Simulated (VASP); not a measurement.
A run of VASP 6.6.1 is set up as follows.

The input POSCAR:

```
ScHO2
1.0
    1.6165890400      0.9333381200      4.5309241600
   -1.6165890400      0.9333381200      4.5309241600
    0.0000000000     -1.8666762400      4.5309241600
Sc H O
1 1 2
Direct
    0.0000000000      0.0000000000      0.0000000000
    0.5000000000      0.5000000000      0.5000000000
    0.5897010000      0.5897010000      0.5897010000
    0.4102990000      0.4102990000      0.4102990000
```

File INCAR.step1:

```
SYSTEM = ScHO2
PREC = Accurate
ENCUT = 600
ISMEAR = -1
SIGMA = 0.05
LREAL = .False.
LASPH = .True.
NELM = 100
GGA = PE
ALGO = Normal
EDIFF = 1E-4
LWAVE = .True.
LCHARG = .False.
```

INCAR.step2

```
SYSTEM = ScHO2
PREC = Accurate
ENCUT = 600
EDIFF = 1E-6
ISMEAR = -1
SIGMA = 0.05
LREAL = .False.
LASPH = .True.
NELM = 100
ALGO = Normal
ISIF = 3
LWAVE = .False.
LCHARG = .False.
METAGGA = R2SCAN
LMIXTAU = .True.
IBRION = 2
NSW = 80
EDIFFG = -0.03
ISTART = 1
```

KPOINTS

```
regular mesh
0
Gamma
  9 9 9
  0 0 0
```

Potentials or basis: VASP PAW PBE potentials, release 64 (Sc_sv, H, O).

Run with:

```sh
$ cat potpaw_PBE.64/Sc_sv/POTCAR potpaw_PBE.64/H/POTCAR potpaw_PBE.64/O/POTCAR > POTCAR
$ cp INCAR.step1 INCAR
$ mpirun -np 1 vasp_std > vasp.out
$ cp INCAR.step2 INCAR
$ mpirun -np 1 vasp_std > vasp.out
```

Estimate the space group after relaxing (to 0.1 Å).

R-3m (No. 166).

Predict the band gap on the k mesh.

4.53 eV (least direct gap 4.96 eV).

Predict the relaxed volume.

10.06 Å³/atom.

Forces on the atoms (eV/Å):
```
Sc   0.000  0.000  0.000
H    0.000  0.000  0.000
O    0.000  0.000  0.027
O    0.000  0.000 -0.027
```

Caveat: the PAW data sets were made with another functional, which shifts forces and pressure a little. A k mesh can miss the band edges.

The r2SCAN cell relaxation behind this (4 atoms in its input) took 8.5 min on one MPI rank of Intel Xeon 6975P-C (Granite Rapids). The host was shared with other jobs, which can slow a run.
